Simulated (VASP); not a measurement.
Here is a VASP 6.6.1 calculation.

File INCAR:

```
SYSTEM = Ge
  ALGO = Normal
  EDIFF = 1E-6
  ENCUT = 520
  GGA = PE
  ISIF = 2
  ISMEAR = 0
  LASPH = .True.
  LCHARG = .False.
  LREAL = .False.
  LWAVE = .False.
  NBANDS = 96
  NELM = 80
  PREC = Accurate
  SIGMA = 0.2
```

The input KPOINTS:

```
k-points
0
Gamma
  6 6 1
  0 0 0
```

POSCAR

```
Ge
1.0
    4.0632249088     -0.0000000289      0.0000000000
   -2.0316124294      3.5188560068      0.0000000000
    0.0000000000      0.0000000000     20.0349342000
Ge
12
Direct
    0.0000000000      0.0000000000      0.6044340000
    0.0000000000      0.0000000000      0.2703420000
    0.6666666667      0.3333333333      0.4374820000
    0.6666666667      0.3333333333      0.7714220000
    0.6666666667      0.3333333333      0.1044770000
    0.3333333333      0.6666666667      0.9373020000
    0.0000000000      0.0000000000      0.3955660000
    0.0000000000      0.0000000000      0.7296580000
    0.6666666667      0.3333333333      0.2285780000
    0.6666666667      0.3333333333      0.5625180000
    0.6666666667      0.3333333333      0.8955230000
    0.3333333333      0.6666666667      0.0626980000
```

Potentials or basis: VASP PAW PBE potentials, release 64 (Ge_d).

The run is started by

```console
$ cat potpaw_PBE.64/Ge_d/POTCAR > POTCAR
$ mpirun -np 1 vasp_std > vasp.out
```

Question: Predict the band gap on the k mesh.

Answer: 0.15 eV.

Question: Predict the pressure.

Answer: 0.1 GPa.

Question: Estimate the largest force.

Answer: 0.023 eV/Å.

Forces in eV/Å, atoms in the order of the input:
```
Ge   0.000  0.000  0.012
Ge   0.000  0.000  0.018
Ge   0.000  0.000  0.004
Ge   0.000  0.000 -0.023
Ge   0.000  0.000 -0.016
Ge   0.000  0.000 -0.015
Ge   0.000  0.000 -0.012
Ge   0.000  0.000 -0.018
Ge   0.000  0.000  0.023
Ge   0.000  0.000 -0.004
Ge   0.000  0.000  0.016
Ge   0.000  0.000  0.015
```

A k mesh can miss the band edges.

The PBE single point behind this (12 atoms in its input) needed 4.6 min on one MPI rank of Intel Xeon 8481C. The host was shared with other jobs, which can slow a run.
